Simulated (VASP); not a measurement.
Runs of VASP 6.6.1 on LiBr. The structure is that of space group Fm-3m (No. 225), or close to it. The cells are those of the table. 

| task | level | potentials or basis | cell | cutoff (eV) | gap on the mesh (eV) | pressure (GPa) |
| --- | --- | --- | --- | --- | --- | --- |
| single point | LDA | VASP PAW LDA potentials, release 64 (Li_sv, Br) | a = 3.932 Å, angles 60.0°, 2 atoms | 750 | 4.52 | -3.4 |
| single point | r2SCAN | VASP PAW PBE potentials, release 64 (Li_sv, Br) | a = 3.881 Å, angles 60.0°, 2 atoms | 830 | 5.90 | -0.5 |
| electric field gradients | LDA | VASP PAW LDA potentials, release 64 (Li_sv, Br) | a = 3.932 Å, angles 60.0°, 2 atoms | 650 | 4.53 | (a) |
| electric field gradients | r2SCAN | VASP PAW PBE potentials, release 64 (Li_sv, Br) | a = 3.881 Å, angles 60.0°, 2 atoms | 720 | 5.91 | (b) |
| electric field gradients | PBEsol | VASP PAW PBE potentials, release 64 (Li_sv, Br) | a = 3.881 Å, angles 60.0°, 2 atoms | 650 | 4.80 | -1.2 |

Alike in all rows: no spin polarisation; k mesh 8 × 8 × 8; smearing fermi-dirac 0.03 eV.

Question: Estimate the missing entries.

Answer: (a) -3.5; (b) -0.6.

Caveats: the PAW data sets were made with another functional, which shifts forces and pressure a little (at least some runs); the cell stands under tension (at least some runs).

A k mesh can miss the band edges, and the runs leave out spin-orbit coupling on Br.

Timing: 5 timed runs behind this (inputs of 2 atoms) needed 12 to 87 s of wall time each (median 14 s), on one MPI rank of Intel Xeon Platinum 8259CL (Skylake/Cascade Lake). Among them: LDA single point, 14 s; r2SCAN single point, 76 s. Launch command: `mpirun -np 1 vasp_std > vasp.out`. Each time covers all that its run computed. The hosts were shared, so the times are rough.
